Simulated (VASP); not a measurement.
# EuS (Fm-3m) in VASP: further runs

EuS is run at these levels: r2SCAN; tasks: single point.

All numbers are computed with VASP 6.6.1; they aren't measurements. Logs are shortened: lines on timing, memory, paths and dates and some standing lists are left out, and cuts for length are marked.

### Step 1. The cell of the first run

The structure is cubic, space group Fm-3m (No. 225). Conventional cell: a = 5.912 Å, b = 5.912 Å, c = 5.912 Å, α = 90.00°, β = 90.00°, γ = 90.00°. Within 3.9 Å of Eu (site symmetry m-3m) lie 6 S at 2.96 Å. Within 3.9 Å of S (site symmetry m-3m) lie 6 Eu at 2.96 Å.

### Step 2. Single point, r2SCAN, collinear spin, ferromagnetic start (25.83 Å³/atom)

POSCAR

```
EuS
1.0
    0.0000000000      2.9561255562      2.9561255562
    2.9561255562      0.0000000000      2.9561255562
    2.9561255562      2.9561255562      0.0000000000
Eu S
1 1
Direct
    0.0000000000      0.0000000000      0.0000000000
    0.5000000000      0.5000000000      0.5000000000
```

INCAR.step1

```
ALGO     = Normal         # electronic algorithm
EDIFF    = 1E-5           # SCF threshold, eV
ENCUT    = 800            # plane-wave cutoff, eV
GGA      = PE             # functional
GGA_COMPAT= F            
ISMEAR   = 0              # smearing method
ISPIN    = 2              # spin polarisation
LASPH    = T              # aspherical terms in the spheres
LCHARG   = F              # write CHGCAR
LMAXMIX  = 6              # l up to which the mixer works
LREAL    = F              # projectors in reciprocal space
LWAVE    = T              # write WAVECAR
MAGMOM   = 7.47 0         # initial moments
NBANDS   = 22             # bands
NELM     = 200            # most SCF steps
PREC     = Accurate       # precision mode
SIGMA    = 0.05           # smearing width, eV
```

INCAR.step2

```
ALGO     = Normal         # electronic algorithm
EDIFF    = 1E-6           # SCF threshold, eV
ENCUT    = 800            # plane-wave cutoff, eV
GGA_COMPAT= F            
ISIF     = 2              # what is computed and relaxed
ISMEAR   = 0              # smearing method
ISPIN    = 2              # spin polarisation
ISTART   = 1            
LASPH    = T              # aspherical terms in the spheres
LCHARG   = F              # write CHGCAR
LMAXMIX  = 6              # l up to which the mixer works
LMIXTAU  = T            
LORBIT   = 11             # projections on sites
LREAL    = F              # projectors in reciprocal space
LWAVE    = F              # write WAVECAR
MAGMOM   = 7.47 0         # initial moments
METAGGA  = R2SCAN         # meta-GGA
NBANDS   = 22             # bands
NELM     = 200            # most SCF steps
PREC     = Accurate       # precision mode
SIGMA    = 0.05           # smearing width, eV
```

KPOINTS

```
k-points
0
Gamma
  10 10 10
```

Potentials or basis: VASP PAW PBE potentials, release 64 (Eu, S).

Command:

```sh
$ cat potpaw_PBE.64/Eu/POTCAR potpaw_PBE.64/S/POTCAR > POTCAR
$ cp INCAR.step1 INCAR
$ mpirun -np 1 vasp_std > vasp.out
$ cp INCAR.step2 INCAR
$ mpirun -np 1 vasp_std > vasp.out
```

OUTCAR:

```text
EDIFF = 1E-6
   ENCUT = 800
   ISIF = 2
   ISMEAR = 0
   ISPIN = 2
   ISTART = 1
   LASPH = T
   LORBIT = 11
   LREAL = F
   METAGGA = R2SCAN
   NELM = 200
   PREC = Accurate

 ion  position               nearest neighbor table
   1  0.000  0.000  0.000-   2 2.96   2 2.96   2 2.96   2 2.96   2 2.96   2 2.96
   2  0.500  0.500  0.500-   1 2.96   1 2.96   1 2.96   1 2.96   1 2.96   1 2.96

  LATTYP: Found a face centered cubic cell.
 ALAT       =     5.9122511124

  Lattice vectors:

 A1 = (   0.0000000000,   2.9561255562,   2.9561255562)
 A2 = (   2.9561255562,   0.0000000000,   2.9561255562)
 A3 = (   2.9561255562,   2.9561255562,   0.0000000000)

Analysis of symmetry for initial positions (statically):
=====================================================================
 Subroutine PRICEL returns:
 Original cell was already a primitive cell.

 Routine SETGRP: Setting up the symmetry group for a
 face centered cubic supercell.

 Subroutine GETGRP returns: Found 48 space group operations
 (whereof 48 operations were pure point group operations)
 out of a pool of 48 trial point group operations.

The static configuration has the point symmetry O_h .

Analysis of symmetry for dynamics (positions and initial velocities):
=====================================================================
 Subroutine PRICEL returns:
 Original cell was already a primitive cell.

 Routine SETGRP: Setting up the symmetry group for a
 face centered cubic supercell.

 Subroutine GETGRP returns: Found 48 space group operations
 (whereof 48 operations were pure point group operations)
 out of a pool of 48 trial point group operations.

The dynamic configuration has the point symmetry O_h .

Analysis of structural, dynamic, and magnetic symmetry:
=====================================================================
 Subroutine PRICEL returns:
 Original cell was already a primitive cell.

 Routine SETGRP: Setting up the symmetry group for a
 face centered cubic supercell.

 Subroutine GETGRP returns: Found 48 space group operations
 (whereof 48 operations were pure point group operations)
 out of a pool of 48 trial point group operations.

The overall configuration has the point symmetry O_h .

 Subroutine INISYM returns: Found 48 space group operations
 (whereof 48 operations are pure point group operations),
 and found     1 'primitive' translations
[... 109 lines left out ...]
   EFERMI =   0.00;   METHOD = LEGACY
   ISMEAR =     0;   SIGMA  =   0.05  broadening in eV -4-tet -1-fermi 0-gaus
   EFERMI_NEDOS =   21; number of points for ismear=-14 and -15
   IALGO  =     38    algorithm
   IMIX   =      4    mixing-type and parameters
     AMIX     =   0.40;   BMIX     =  1.00
     AMIX_MAG =   1.60;   BMIX_MAG =  1.00
  volume/ion in A,a.u.               =      25.83       174.33
  Fermi-wavevector in a.u.,A,eV,Ry     =   1.250023  2.362200 21.259875  1.562557
  Thomas-Fermi vector in A             =   2.384036
   LORBIT       =     11    0 simple, 1 ext, 2 COOP (PROOUT), +10 PAW based schemes
   METAGGA = R2SCAN    functional components
   LHFCALC =     F    Hartree Fock is set to
   AEXX    =    0.0000 exact exchange contribution
   IVDW    =     0    specifies the selected vdW correction
   LEPSILON=     F    determine dielectric tensor
   LRPA    =     F    only Hartree local field effects (RPA)
 spin polarized calculation
 Gauss-broadening in eV      SIGMA  =   0.05
  energy-cutoff  :      800.00
  volume of cell :       51.67
 maximum number of plane-waves:      2693
   NGX = 19   NGY = 19   NGZ = 19

 number of electron      23.0000001 magnetization       6.9943816

 Free energy of the ion-electron system (eV)
  ---------------------------------------------------
  ext. energy  EPLUGINS =         0.00000000
  ---------------------------------------------------
  free energy    TOTEN  =       -52.63015955 eV

  energy without entropy =      -52.62942172  energy(sigma->0) =      -52.62979063

 E-fermi :   4.4331     XC(G=0): -10.2080

 val. band max:        4.4246282049   @ k =   0.3000   0.3000   0.0000
 cond. band min:       4.4371300647   @ k =   0.1000   0.1000   0.0000
 fundamental gap:      0.0125018598
 Fermi energy:         4.4331164734

 spin component 1

 k-point     1 :       0.0000    0.0000    0.0000
  band No.  band energies     occupation
      1     -38.4649      1.00000
      2     -16.5746      1.00000
      3     -16.5746      1.00000
      4     -16.5746      1.00000
      5      -9.8087      1.00000
      6       1.3871      1.00000
[... 589 lines left out ...]
     21      10.8551      0.00000
     22      11.9402      0.00000

 [... further k-points ...]

 spin component 2

 k-point     1 :       0.0000    0.0000    0.0000
  band No.  band energies     occupation
      1     -34.8027      1.00000
      2     -13.9847      1.00000
      3     -13.9847      1.00000
      4     -13.9847      1.00000
      5      -9.8088      1.00000
      6       1.5530      1.00000
[... 589 lines left out ...]
     21      12.0302      0.00000
     22      12.9203      0.00000

 [... further k-points ...]
[... 5 lines left out ...]
  --------------------------------------------------------------------------------------
  -------------------------------------------------------------------------------------
  Total       -0.4592373     -0.4592373     -0.4592373      0.0000000     -0.0000000      0.0000000
  in kB      -14.2412843    -14.2412843    -14.2412843      0.0000000     -0.0000000      0.0000000
  external PRESSURE =     -14.2412843 kB  Pullay stress =       0.0000000 kB

 VOLUME and BASIS-vectors are now :
 -----------------------------------------------------------------------------
  energy-cutoff  :      800.00
  volume of cell :       51.67
      direct lattice vectors                 reciprocal lattice vectors
     0.000000000  2.956125556  2.956125556    -0.169140312  0.169140312  0.169140312
     2.956125556  0.000000000  2.956125556     0.169140312 -0.169140312  0.169140312
     2.956125556  2.956125556  0.000000000     0.169140312  0.169140312 -0.169140312

 POSITION                                       TOTAL-FORCE (eV/Angst)
 -----------------------------------------------------------------------------------
      0.00000      0.00000      0.00000        -0.000000     -0.000000     -0.000000
      2.95613      2.95613      2.95613         0.000000      0.000000      0.000000
 -----------------------------------------------------------------------------------
    total drift:                                0.000000     -0.000000     -0.000000

  FREE ENERGIE OF THE ION-ELECTRON SYSTEM (eV)
  ---------------------------------------------------
  free  energy   TOTEN  =       -52.6301595463 eV

  energy  without entropy=      -52.6294217227  energy(sigma->0) =      -52.62979063

 total charge

# of ion       s       p       d       f       tot
--------------------------------------------------
    1        2.035   5.807   0.287   6.686  14.816
    2        1.305   2.474   0.000   0.000   3.779
--------------------------------------------------
tot          3.340   8.281   0.287   6.686  18.595

 magnetization (x)

# of ion       s       p       d       f       tot
--------------------------------------------------
    1       -0.026  -0.190   0.086   6.659   6.530
    2       -0.009  -0.073   0.000   0.000  -0.083
--------------------------------------------------
tot         -0.035  -0.263   0.086   6.659   6.447
```

OUTCAR.step1:

```text
EDIFF = 1E-5
   ENCUT = 800
   GGA = PE
   ISMEAR = 0
   ISPIN = 2
[... 1441 lines left out ...]
 -----------------------------------------------------------------------------------
      0.00000      0.00000      0.00000        -0.000000     -0.000000      0.000000
      2.95613      2.95613      2.95613         0.000000      0.000000     -0.000000
 -----------------------------------------------------------------------------------
    total drift:                                0.000000     -0.000000     -0.000000

  FREE ENERGIE OF THE ION-ELECTRON SYSTEM (eV)
  ---------------------------------------------------
  free  energy   TOTEN  =       -19.9184672041 eV

  energy  without entropy=      -19.9174915874  energy(sigma->0) =      -19.91797940
```

It took 11 min on 1 thread of Oxide Virtual Turin-like, shared host; peak memory 0.41 GiB.

What came out:

* Free energy: -52.6302 eV
* Pressure: -1.4 GPa
* Band gap on the k mesh: zero (filled and empty bands overlap)
* Net moment: 6.99 μB per cell
* Site moments: Eu +6.53; S -0.08 μB
* Valence electrons inside the program's atomic spheres: Eu 14.82; S 3.78

Caveat: the PAW data sets were made with another functional, which shifts forces and pressure a little; spin-orbit coupling is left out, which moves the levels of the heavy elements; a cell with one magnetic atom can't hold antiferromagnetic order, which such compounds often take; semilocal functionals describe open f shells poorly, which spoils levels, moments and volumes. The state reached can hang on the start; a lower one may exist.

### Step 3. Single point, r2SCAN, collinear spin, ferromagnetic start (26.34 Å³/atom)

This run uses another cell than the first one, of 26.34 Å³/atom.

POSCAR

```
EuS
1.0
    0.0000000000      2.9753217146      2.9753217146
    2.9753217146      0.0000000000      2.9753217146
    2.9753217146      2.9753217146      0.0000000000
Eu S
1 1
Direct
    0.0000000000      0.0000000000      0.0000000000
    0.5000000000      0.5000000000      0.5000000000
```

INCAR.step1

```
SYSTEM = EuS
ALGO = Normal
EDIFF = 1E-5
ENCUT = 800
GGA = PE
GGA_COMPAT = .FALSE.
ISMEAR = 0
ISPIN = 2
LASPH = .TRUE.
LCHARG = .FALSE.
LMAXMIX = 6
LREAL = .FALSE.
LWAVE = .TRUE.
MAGMOM = 7.48 0
NBANDS = 22
NELM = 200
PREC = Accurate
SIGMA = 0.05
```

INCAR.step2

```
SYSTEM = EuS
ALGO = Normal
EDIFF = 1E-6
ENCUT = 800
GGA_COMPAT = .FALSE.
ISIF = 2
ISMEAR = 0
ISPIN = 2
ISTART = 1
LASPH = .TRUE.
LCHARG = .TRUE.
LELF = .TRUE.
LMAXMIX = 6
LMIXTAU = .TRUE.
LORBIT = 11
LREAL = .FALSE.
LVHAR = .TRUE.
LWAVE = .FALSE.
MAGMOM = 7.48 0
METAGGA = R2SCAN
NBANDS = 22
NELM = 200
PREC = Accurate
SIGMA = 0.05
```

KPOINTS

```
k-points
0
G
  10 10 10
  0 0 0
```

Potentials or basis: VASP PAW PBE potentials, release 64 (Eu, S).

Command:

```sh
$ cat potpaw_PBE.64/Eu/POTCAR potpaw_PBE.64/S/POTCAR > POTCAR
$ cp INCAR.step1 INCAR
$ mpirun -np 1 vasp_std > vasp.out
$ cp INCAR.step2 INCAR
$ mpirun -np 1 vasp_std > vasp.out
```

OUTCAR:

```text
SYSTEM = EuS
   EDIFF = 1E-6
   ENCUT = 800
   ISIF = 2
   ISMEAR = 0
   ISPIN = 2
   ISTART = 1
   LASPH = .TRUE.
   LORBIT = 11
   LREAL = .FALSE.
   METAGGA = R2SCAN
   NELM = 200
   PREC = Accurate

 ion  position               nearest neighbor table
   1  0.000  0.000  0.000-   2 2.98   2 2.98   2 2.98   2 2.98   2 2.98   2 2.98
   2  0.500  0.500  0.500-   1 2.98   1 2.98   1 2.98   1 2.98   1 2.98   1 2.98

  LATTYP: Found a face centered cubic cell.
 ALAT       =     5.9506434292

[... 1418 lines left out ...]

 VOLUME and BASIS-vectors are now :
 -----------------------------------------------------------------------------
  energy-cutoff  :      800.00
  volume of cell :       52.68
      direct lattice vectors                 reciprocal lattice vectors
     0.000000000  2.975321715  2.975321715    -0.168049054  0.168049054  0.168049054
     2.975321715  0.000000000  2.975321715     0.168049054 -0.168049054  0.168049054
     2.975321715  2.975321715  0.000000000     0.168049054  0.168049054 -0.168049054

 POSITION                                       TOTAL-FORCE (eV/Angst)
 -----------------------------------------------------------------------------------
      0.00000      0.00000      0.00000         0.000000      0.000000      0.000000
      2.97532      2.97532      2.97532         0.000000      0.000000      0.000000
 -----------------------------------------------------------------------------------
    total drift:                                0.000000     -0.000000     -0.000000

  FREE ENERGIE OF THE ION-ELECTRON SYSTEM (eV)
  ---------------------------------------------------
  free  energy   TOTEN  =       -52.6183058970 eV

  energy  without entropy=      -52.6176134087  energy(sigma->0) =      -52.61795965

 total charge

# of ion       s       p       d       f       tot
--------------------------------------------------
    1        2.035   5.807   0.274   6.695  14.811
    2        1.305   2.468   0.000   0.000   3.772
--------------------------------------------------
tot          3.339   8.275   0.274   6.695  18.584

 magnetization (x)

# of ion       s       p       d       f       tot
--------------------------------------------------
    1       -0.026  -0.190   0.082   6.670   6.536
    2       -0.009  -0.072   0.000   0.000  -0.081
--------------------------------------------------
tot         -0.035  -0.263   0.082   6.670   6.454
```

Wall time 21 min (1 thread of Oxide Virtual Turin-like, shared host); peak memory 0.41 GiB.

Results:

| Item | Value |
| --- | --- |
| Free energy | -52.6183 eV |
| Pressure | -2.4 GPa |
| Band gap on the k mesh | zero (filled and empty bands overlap) |
| Net moment | 7.00 μB per cell |
| Site moments | Eu +6.54; S -0.08 μB |
| Valence electrons inside the program's atomic spheres | Eu 14.81; S 3.77 |

Caveat: the PAW data sets were made with another functional, which shifts forces and pressure a little; spin-orbit coupling is left out, which moves the levels of the heavy elements; a cell with one magnetic atom can't hold antiferromagnetic order, which such compounds often take; semilocal functionals describe open f shells poorly, which spoils levels, moments and volumes. The state reached can hang on the start; a lower one may exist.
